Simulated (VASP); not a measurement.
# Cu in VASP: further runs

Cu is run at these levels: LDA; tasks: single point.

Program: VASP 6.6.1. These are calculated values, not measurements. Logs are shortened: lines on timing, memory, paths and dates and some standing lists are left out, and cuts for length are marked.

### Step 1. The cell of the first run

The cell holds a slab with vacuum, 28 atoms: a = 7.467 Å, b = 7.467 Å, c = 15.520 Å, α = 90.00°, β = 90.00°, γ = 90.00°.

### Step 2. Single point, LDA

INCAR reads:

```
PREC = Accurate
ENCUT = 520
EDIFF = 1E-6
ISMEAR = 0
SIGMA = 0.1
LREAL = F
LASPH = T
NELM = 120
ALGO = Normal
ISIF = 2
LWAVE = F
LCHARG = F
NBANDS = 174
GGA_COMPAT = F
NELMDL = -8
```

KPOINTS reads:

```
Automatic mesh
0
Gamma
  3 3 1
```

POSCAR reads:

```
Cu
1.0
    7.4670476093      0.0000000000      0.0000000000
    0.0000000000      7.4670476093      0.0000000000
    0.0000000000      0.0000000000     15.5200000000
Cu
28
Direct
    0.0000000000      0.0000000000      0.3865979400
    0.3333333300      0.0000000000      0.3865979400
    0.6666666700      0.0000000000      0.3865979400
    0.0000000000      0.3333333300      0.3865979400
    0.3333333300      0.3333333300      0.3865979400
    0.6666666700      0.3333333300      0.3865979400
    0.0000000000      0.6666666700      0.3865979400
    0.3333333300      0.6666666700      0.3865979400
    0.6666666700      0.6666666700      0.3865979400
    0.1671127885      0.1671092980      0.4963559347
    0.4999965321      0.1675445074      0.4964819618
    0.8328797249      0.1671297599      0.4963706214
    0.1675306464      0.4999981295      0.4964782106
    0.4999769041      0.4999883909      0.4967142612
    0.8324126142      0.4999987289      0.4964923125
    0.1671235063      0.8328864896      0.4963632615
    0.4999971181      0.8324269938      0.4964890302
    0.8328709365      0.8328679806      0.4963780388
   -0.0000166977     -0.0000083231      0.6053372627
    0.3340306390     -0.0000105562      0.6066058983
    0.6659152946     -0.0000047248      0.6066044394
   -0.0000180954      0.3340432257      0.6066047816
    0.4998837775      0.4999432372      0.7047663504
    0.6701415366      0.3298481520      0.6085852085
   -0.0000122987      0.6659297495      0.6066040754
    0.3298275522      0.6701627475      0.6085724172
    0.6701307232      0.6701343622      0.6085980286
    0.3298034753      0.3298064275      0.6085594813
```

Potentials or basis: VASP PAW LDA potentials, release 64 (Cu).

On the command line:

```sh
$ cat potpaw_LDA.64/Cu/POTCAR > POTCAR
$ mpirun -np 1 vasp_std > vasp.out
```

OUTCAR:

```text
PREC = Accurate
   ENCUT = 520
   EDIFF = 1E-6
   ISMEAR = 0
   LREAL = F
   LASPH = T
   NELM = 120
   ISIF = 2
   NELMDL = -8

 ion  position               nearest neighbor table
   1  0.000  0.000  0.387-  10 2.45  16 2.45  12 2.45  18 2.45   2 2.49   3 2.49   4 2.49   7 2.49

   2  0.333  0.000  0.387-  10 2.45  16 2.45  11 2.45  17 2.45   5 2.49   8 2.49   1 2.49   3 2.49

   3  0.667  0.000  0.387-  12 2.45  18 2.45  11 2.45  17 2.45   6 2.49   9 2.49   1 2.49   2 2.49

   4  0.000  0.333  0.387-  10 2.45  12 2.45  13 2.45  15 2.45   5 2.49   6 2.49   1 2.49   7 2.49

   5  0.333  0.333  0.387-  10 2.45  11 2.45  13 2.45  14 2.45   2 2.49   4 2.49   6 2.49   8 2.49

   6  0.667  0.333  0.387-  12 2.45  15 2.45  11 2.45  14 2.45   3 2.49   4 2.49   5 2.49   9 2.49
[... 27 lines left out ...]
  20  0.334  1.000  0.607-  17 2.45  11 2.45  16 2.46  10 2.46  28 2.46  26 2.46  21 2.48  19 2.49

  21  0.666  1.000  0.607-  17 2.45  11 2.45  18 2.46  12 2.46  24 2.46  27 2.46  20 2.48  19 2.49

  22  1.000  0.334  0.607-  15 2.45  13 2.45  12 2.46  10 2.46  28 2.46  24 2.46  25 2.48  19 2.49

  23  0.500  0.500  0.705-  28 2.34  26 2.34  24 2.34  27 2.34
  24  0.670  0.330  0.609-  23 2.34  12 2.45  22 2.46  21 2.46  15 2.47  11 2.47  14 2.50  27 2.54
                            28 2.54
  25  1.000  0.666  0.607-  15 2.45  13 2.45  18 2.46  16 2.46  26 2.46  27 2.46  22 2.48  19 2.49

  26  0.330  0.670  0.609-  23 2.34  16 2.45  20 2.46  25 2.46  17 2.47  13 2.47  14 2.50  27 2.54
                            28 2.54
  27  0.670  0.670  0.609-  23 2.34  18 2.45  25 2.46  21 2.46  15 2.47  17 2.47  14 2.50  24 2.54
                            26 2.54
  28  0.330  0.330  0.609-  23 2.34  10 2.45  20 2.46  22 2.46  11 2.47  13 2.47  14 2.50  24 2.54
                            26 2.54

  LATTYP: Found a simple tetragonal cell.
 ALAT       =     7.4670476093
 C/A-ratio  =     2.0784653871

  Lattice vectors:

 A1 = (   7.4670476093,   0.0000000000,   0.0000000000)
 A2 = (   0.0000000000,   7.4670476093,   0.0000000000)
 A3 = (   0.0000000000,   0.0000000000,  15.5200000000)

Analysis of symmetry for initial positions (statically):
=====================================================================
 Subroutine PRICEL returns:
 Original cell was already a primitive cell.

 Routine SETGRP: Setting up the symmetry group for a
 simple tetragonal supercell.

 Subroutine GETGRP returns: Found  1 space group operations
 (whereof  1 operations were pure point group operations)
 out of a pool of 16 trial point group operations.

The static configuration has the point symmetry C_1 .

Analysis of symmetry for dynamics (positions and initial velocities):
=====================================================================
 Subroutine PRICEL returns:
 Original cell was already a primitive cell.

 Routine SETGRP: Setting up the symmetry group for a
 simple tetragonal supercell.

 Subroutine GETGRP returns: Found  1 space group operations
 (whereof  1 operations were pure point group operations)
 out of a pool of 16 trial point group operations.

The dynamic configuration has the point symmetry C_1 .

 Subroutine INISYM returns: Found  1 space group operations
 (whereof  1 operations are pure point group operations),
 and found     1 'primitive' translations

----------------------------------------------------------------------------------------

                                     Primitive cell

  volume of cell :     865.3455

  direct lattice vectors                    reciprocal lattice vectors
     7.467047609  0.000000000  0.000000000     0.133921739  0.000000000  0.000000000
     0.000000000  7.467047609  0.000000000     0.000000000  0.133921739  0.000000000
     0.000000000  0.000000000 15.520000000     0.000000000  0.000000000  0.064432990

  length of vectors
     7.467047609  7.467047609 15.520000000     0.133921739  0.133921739  0.064432990

  position of ions in fractional coordinates (direct lattice)
     0.000000000  0.000000000  0.386597940
     0.333333330  0.000000000  0.386597940
     0.666666670  0.000000000  0.386597940
     0.000000000  0.333333330  0.386597940
     0.333333330  0.333333330  0.386597940
     0.666666670  0.333333330  0.386597940
[... 20 lines left out ...]
     0.670130723  0.670134362  0.608598029
     0.329803475  0.329806428  0.608559481

  ion indices of the primitive-cell ions
   primitive index   ion index
                 1           1
                 2           2
                 3           3
                 4           4
                 5           5
                 6           6
[... 20 lines left out ...]
                27          27
                28          28

----------------------------------------------------------------------------------------

 KPOINTS: Automatic mesh

Automatic generation of k-mesh.
 Grid dimensions read from file:
 generate k-points for:    3    3    1

 Generating k-lattice:

  Cartesian coordinates                     Fractional coordinates (reciprocal lattice)
     0.044640580  0.000000000  0.000000000     0.333333333  0.000000000  0.000000000
     0.000000000  0.044640580  0.000000000     0.000000000  0.333333333  0.000000000
     0.000000000  0.000000000  0.064432990     0.000000000  0.000000000  1.000000000

  Length of vectors
     0.044640580  0.044640580  0.064432990

  Shift w.r.t. Gamma in fractional coordinates (k-lattice)
     0.000000000  0.000000000  0.000000000

 Subroutine IBZKPT returns following result:
 ===========================================

 Found      5 irreducible k-points:

 Following reciprocal coordinates:
            Coordinates               Weight
  0.000000  0.000000  0.000000      1.000000
  0.333333  0.000000  0.000000      2.000000
  0.000000  0.333333  0.000000      2.000000
  0.333333  0.333333  0.000000      2.000000
 -0.333333  0.333333  0.000000      2.000000
   k-points           NKPTS =      5   k-points in BZ     NKDIM =      5   number of bands    NBANDS=    174
   number of dos      NEDOS =    301   number of ions     NIONS =     28
   total plane-waves  NPLWV = 376320
   dimension x,y,z NGX =    56 NGY =   56 NGZ =  120
   dimension x,y,z NGXF=   112 NGYF=  112 NGZF=  240
   ions per type =              28
   NGX,Y,Z   is equivalent  to a cutoff of  12.47, 12.47, 12.85 a.u.
   NGXF,Y,Z  is equivalent  to a cutoff of  24.94, 24.94, 25.71 a.u.
 SYSTEM =  unknown system
   PREC   = accura    normal or accurate (medium, high low for compatibility)
   ISTART =      0    job   : 0-new  1-cont  2-samecut
   ICHARG =      2    charge: 1-file 2-atom 10-const
   ISPIN  =      1    spin polarized calculation?
   LNONCOLLINEAR =      F non collinear calculations
   LSORBIT =      F    spin-orbit coupling
   LASPH  =      T    aspherical Exc in radial PAW
   ENCUT  =  520.0 eV  38.22 Ry    6.18 a.u.  13.88 13.88 28.86*2*pi/ulx,y,z
   NELM   =    120;   NELMIN=  2; NELMDL= -8     # of ELM steps
   EDIFF  = 0.1E-05   stopping-criterion for ELM
   LREAL  =      F    real-space projection
   EDIFFG = 0.1E-04   stopping-criterion for IOM
   NSW    =      0    number of steps for IOM
   IBRION =     -1    ionic relax: 0-MD 1-quasi-New 2-CG
   NFREE  =      0    steps in history (QN), initial steepest desc. (CG)
   ISIF   =      2    stress and relaxation
   ISYM   =      2    0-nonsym 1-usesym 2-fastsym
   POTIM  = 0.5000    time-step for ionic-motion
   TEBEG  =    0.0;   TEEND  =   0.0 temperature during run
   PSTRESS=    0.0 pullay stress
   NELECT =     308.0000    total number of electrons
   NUPDOWN=      -1.0000    fix difference up-down
   EMIN   =  10.00;   EMAX   =-10.00  energy-range for DOS
   EFERMI =   0.00;   METHOD = LEGACY
   ISMEAR =     0;   SIGMA  =   0.10  broadening in eV -4-tet -1-fermi 0-gaus
   EFERMI_NEDOS =   21; number of points for ismear=-14 and -15
   IALGO  =     38    algorithm
   IMIX   =      4    mixing-type and parameters
     AMIX     =   0.40;   BMIX     =  1.00
     AMIX_MAG =   1.60;   BMIX_MAG =  1.00
  volume/ion in A,a.u.               =      30.91       208.56
  Fermi-wavevector in a.u.,A,eV,Ry     =   1.160188  2.192438 18.313950  1.346037
  Thomas-Fermi vector in A             =   2.296774
   LORBIT       =      0    0 simple, 1 ext, 2 COOP (PROOUT), +10 PAW based schemes
   GGA     = CA    functional components
   LHFCALC =     F    Hartree Fock is set to
   AEXX    =    0.0000 exact exchange contribution
   IVDW    =     0    specifies the selected vdW correction
   LEPSILON=     F    determine dielectric tensor
   LRPA    =     F    only Hartree local field effects (RPA)
 non-spin polarized calculation
 Gauss-broadening in eV      SIGMA  =   0.10
  energy-cutoff  :      520.00
  volume of cell :      865.35
 maximum number of plane-waves:     23346
   NGX = 27   NGY = 27   NGZ = 57

 number of electron     308.0000114 magnetization

 Free energy of the ion-electron system (eV)
  ---------------------------------------------------
  ext. energy  EPLUGINS =         0.00000000
  ---------------------------------------------------
  free energy    TOTEN  =      -117.43899010 eV

  energy without entropy =     -117.41108916  energy(sigma->0) =     -117.42503963

 E-fermi :  -0.1025     XC(G=0):  -6.0986

 val. band max:       -0.1551033520   @ k =   0.0000   0.3333   0.0000
 cond. band min:       0.0583602197   @ k =   0.3333   0.3333   0.0000
 fundamental gap:      0.2134635717
 Fermi energy:        -0.1024879342

 k-point     1 :       0.0000    0.0000    0.0000
  band No.  band energies     occupation
      1      -9.0916      2.00000
      2      -6.7075      2.00000
      3      -6.6720      2.00000
      4      -6.6720      2.00000
      5      -6.6401      2.00000
      6      -6.4779      2.00000
[... 158 lines left out ...]
    165       2.8780      0.00000
    166       3.6041      0.00000

 k-point     2 :       0.3333    0.0000    0.0000
  band No.  band energies     occupation
      1      -8.7860      2.00000
      2      -7.9141      2.00000
      3      -6.4334      2.00000
      4      -6.4230      2.00000
      5      -6.2419      2.00000
      6      -5.7995      2.00000
[... 158 lines left out ...]
    165       2.8436      0.00000
    166       2.8964      0.00000

 k-point     3 :       0.0000    0.3333    0.0000
  band No.  band energies     occupation
      1      -8.7860      2.00000
      2      -7.9141      2.00000
      3      -6.4334      2.00000
      4      -6.4230      2.00000
      5      -6.2419      2.00000
      6      -5.7995      2.00000
[... 158 lines left out ...]
    165       2.8436      0.00000
    166       2.8964      0.00000

 k-point     4 :       0.3333    0.3333    0.0000
  band No.  band energies     occupation
      1      -8.4844      2.00000
      2      -7.6440      2.00000
      3      -7.6119      2.00000
      4      -6.8374      2.00000
      5      -6.0104      2.00000
      6      -5.4316      2.00000
[... 158 lines left out ...]
    165       2.0305      0.00000
    166       2.0504      0.00000

 k-point     5 :      -0.3333    0.3333    0.0000
  band No.  band energies     occupation
      1      -8.4844      2.00000
      2      -7.6440      2.00000
      3      -7.6119      2.00000
      4      -6.8374      2.00000
      5      -6.0104      2.00000
      6      -5.4316      2.00000
[... 158 lines left out ...]
    165       2.0305      0.00000
    166       2.0504      0.00000
 [bands above 166 left out]

------------------------ aborting loop because EDIFF is reached ----------------------------------------

  FORCE on cell =-STRESS in cart. coord.  units (eV):
  Direction    XX          YY          ZZ          XY          YZ          ZX
  --------------------------------------------------------------------------------------
  -------------------------------------------------------------------------------------
  Total      -10.3360786    -10.3360652      0.6824487     -0.0003135      0.0041074      0.0083282
  in kB      -19.1371309    -19.1371061      1.2635459     -0.0005804      0.0076048      0.0154196
  external PRESSURE =     -12.3368970 kB  Pullay stress =       0.0000000 kB

 VOLUME and BASIS-vectors are now :
 -----------------------------------------------------------------------------
  energy-cutoff  :      520.00
  volume of cell :      865.35
      direct lattice vectors                 reciprocal lattice vectors
     7.467047609  0.000000000  0.000000000     0.133921739  0.000000000  0.000000000
     0.000000000  7.467047609  0.000000000     0.000000000  0.133921739  0.000000000
     0.000000000  0.000000000 15.520000000     0.000000000  0.000000000  0.064432990

 POSITION                                       TOTAL-FORCE (eV/Angst)
 -----------------------------------------------------------------------------------
      0.00000      0.00000      6.00000        -0.000771     -0.000377     -0.037970
      2.48902      0.00000      6.00000        -0.005461     -0.000306     -0.056531
      4.97803      0.00000      6.00000         0.006049     -0.000307     -0.055634
      0.00000      2.48902      6.00000        -0.000635     -0.005632     -0.056316
      2.48902      2.48902      6.00000        -0.016485     -0.016455      0.009160
      4.97803      2.48902      6.00000         0.016291     -0.016496      0.009479
[... 20 lines left out ...]
      5.00390      5.00393      9.44544         0.014518      0.014848      0.018818
      2.46266      2.46268      9.44484        -0.014396     -0.014056      0.019753
 -----------------------------------------------------------------------------------
    total drift:                                0.000210      0.000098     -0.004568

  FREE ENERGIE OF THE ION-ELECTRON SYSTEM (eV)
  ---------------------------------------------------
  free  energy   TOTEN  =      -117.4389900982 eV

  energy  without entropy=     -117.4110891564  energy(sigma->0) =     -117.42503963
```

It took 57 min on 1 thread of Intel Xeon Platinum 8259CL at 2.50GHz (Skylake/Cascade Lake), shared host; peak memory 0.8 GiB.

Results:

```
Free energy            : -117.4390 eV
Largest force          : 0.058 eV/Å
Band gap on the k mesh : zero (bands 154 and 155 overlap by 1.08 eV)
```

Forces in eV/Å, atoms in the order of the input:
```
Cu  -0.001  0.000 -0.038
Cu  -0.005  0.000 -0.057
Cu   0.006  0.000 -0.056
Cu  -0.001 -0.006 -0.056
Cu  -0.016 -0.016  0.009
Cu   0.016 -0.016  0.009
Cu  -0.001  0.006 -0.056
Cu  -0.017  0.016  0.009
Cu   0.016  0.016  0.010
Cu   0.002  0.002 -0.005
Cu   0.000  0.006 -0.010
Cu  -0.003  0.001 -0.006
Cu   0.006  0.000 -0.010
Cu   0.001  0.000  0.015
Cu  -0.005  0.000 -0.011
Cu   0.001 -0.003 -0.005
Cu   0.000 -0.006 -0.011
Cu  -0.002 -0.001 -0.006
Cu   0.000  0.000  0.029
Cu  -0.003  0.000  0.027
Cu   0.004  0.000  0.027
Cu   0.000 -0.003  0.027
Cu   0.001  0.001  0.058
Cu   0.014 -0.015  0.019
Cu   0.000  0.003  0.027
Cu  -0.015  0.014  0.019
Cu   0.015  0.015  0.019
Cu  -0.014 -0.014  0.020
```

Levels at points of the mesh, in eV from the Fermi level:
| k point | band 152 | band 153 | band 154 | band 155 | band 156 | band 157 | band 158 | band 159 |
| --- | --- | --- | --- | --- | --- | --- | --- | --- |
| (0.00, 0.00, 0.00) | -0.99 | -0.97 | -0.92 | -0.92 | 0.43 | 1.07 | 1.07 | 1.22 |

Caveat: there is no dipole correction, which matters where the two faces differ.

### Step 3. Single point, LDA

INCAR reads:

```
SYSTEM = Cu
ALGO     = Normal         ! electronic algorithm
EDIFF    = 1E-6           ! SCF threshold, eV
ENCUT    = 520            ! plane-wave cutoff, eV
GGA_COMPAT= .FALSE.      
ISIF     = 2              ! what is computed and relaxed
ISMEAR   = 0              ! smearing method
LASPH    = .TRUE.         ! aspherical terms in the spheres
LCHARG   = .TRUE.         ! write CHGCAR
LELF     = .TRUE.         ! ELF
LREAL    = .FALSE.        ! projectors in reciprocal space
LVHAR    = .TRUE.       
LWAVE    = .FALSE.        ! write WAVECAR
NBANDS   = 174            ! bands
NELM     = 120            ! most SCF steps
NELMDL   = -8           
PREC     = Accurate       ! precision mode
SIGMA    = 0.1            ! smearing width, eV
```

KPOINTS reads:

```
k-points
0
G
  3 3 1
  0 0 0
```

POSCAR reads:

```
Cu
1.0
    7.4670476093      0.0000000000      0.0000000000
    0.0000000000      7.4670476093      0.0000000000
    0.0000000000      0.0000000000     15.5200000000
Cu
28
Direct
    0.0000000000      0.0000000000      0.3865979381
    0.3333333508      0.0000000000      0.3865979381
    0.6666667015      0.0000000000      0.3865979381
    0.0000000000      0.3333333508      0.3865979381
    0.3333333508      0.3333333508      0.3865979381
    0.6666667015      0.3333333508      0.3865979381
    0.0000000000      0.6666667015      0.3865979381
    0.3333333508      0.6666667015      0.3865979381
    0.6666667015      0.6666667015      0.3865979381
    0.1671127687      0.1671092867      0.4963559278
    0.4999965442      0.1675445324      0.4964819588
    0.8328797840      0.1671297768      0.4963706186
    0.1675306045      0.4999981513      0.4964782216
    0.4999768577      0.4999883750      0.4967142397
    0.8324126650      0.4999986869      0.4964923325
    0.1671234824      0.8328864801      0.4963632732
    0.4999970799      0.8324269946      0.4964890464
    0.8328709452      0.8328679989      0.4963780284
   -0.0000167402     -0.0000083031      0.6053372423
    0.3340306813     -0.0000105798      0.6066059278
    0.6659152667     -0.0000046873      0.6066044459
   -0.0000180794      0.3340432699      0.6066047680
    0.4998837821      0.4999432433      0.7047663660
    0.6701415689      0.3298481714      0.6085851804
   -0.0000123208      0.6659297302      0.6066040593
    0.3298275475      0.6701627285      0.6085724227
    0.6701307212      0.6701343371      0.6085980026
    0.3298034416      0.3298063879      0.6085594716
```

Potentials or basis: VASP PAW LDA potentials, release 64 (Cu).

On the command line:

```sh
$ cat potpaw_LDA.64/Cu/POTCAR > POTCAR
$ mpirun -np 1 vasp_std > vasp.out
```

It took 79 min on 1 thread of Oxide Virtual Turin-like, shared host; peak memory 0.77 GiB.

Results (log left out):

| Property | Result |
| --- | --- |
| Free energy | -117.4390 eV |
| Largest force | 0.058 eV/Å |
| Band gap on the k mesh | zero (bands 154 and 155 overlap by 1.08 eV) |

Forces in eV/Å, atoms in the order of the input:
```
Cu  -0.001  0.000 -0.038
Cu  -0.005  0.000 -0.057
Cu   0.006  0.000 -0.056
Cu  -0.001 -0.006 -0.056
Cu  -0.016 -0.016  0.009
Cu   0.016 -0.016  0.009
Cu  -0.001  0.006 -0.056
Cu  -0.017  0.016  0.009
Cu   0.016  0.016  0.010
Cu   0.002  0.002 -0.005
Cu   0.000  0.006 -0.010
Cu  -0.003  0.001 -0.006
Cu   0.006  0.000 -0.010
Cu   0.001  0.000  0.015
Cu  -0.005  0.000 -0.011
Cu   0.001 -0.003 -0.005
Cu   0.000 -0.006 -0.011
Cu  -0.002 -0.001 -0.006
Cu   0.000  0.000  0.029
Cu  -0.003  0.000  0.027
Cu   0.004  0.000  0.027
Cu   0.000 -0.003  0.027
Cu   0.001  0.001  0.058
Cu   0.014 -0.015  0.019
Cu   0.000  0.003  0.027
Cu  -0.015  0.014  0.019
Cu   0.015  0.015  0.019
Cu  -0.014 -0.014  0.020
```

Levels at points of the mesh, in eV from the Fermi level:
| k point | band 151 | band 152 | band 153 | band 154 | band 155 | band 156 | band 157 | band 158 | band 159 | band 160 |
| --- | --- | --- | --- | --- | --- | --- | --- | --- | --- | --- |
| (0.00, 0.00, 0.00) | -1.19 | -0.99 | -0.97 | -0.92 | -0.92 | 0.43 | 1.07 | 1.07 | 1.22 | 1.29 |

Caveat: there is no dipole correction, which matters where the two faces differ.

The gap in the log of VASP goes by the Fermi energy; the results here count the filled bands.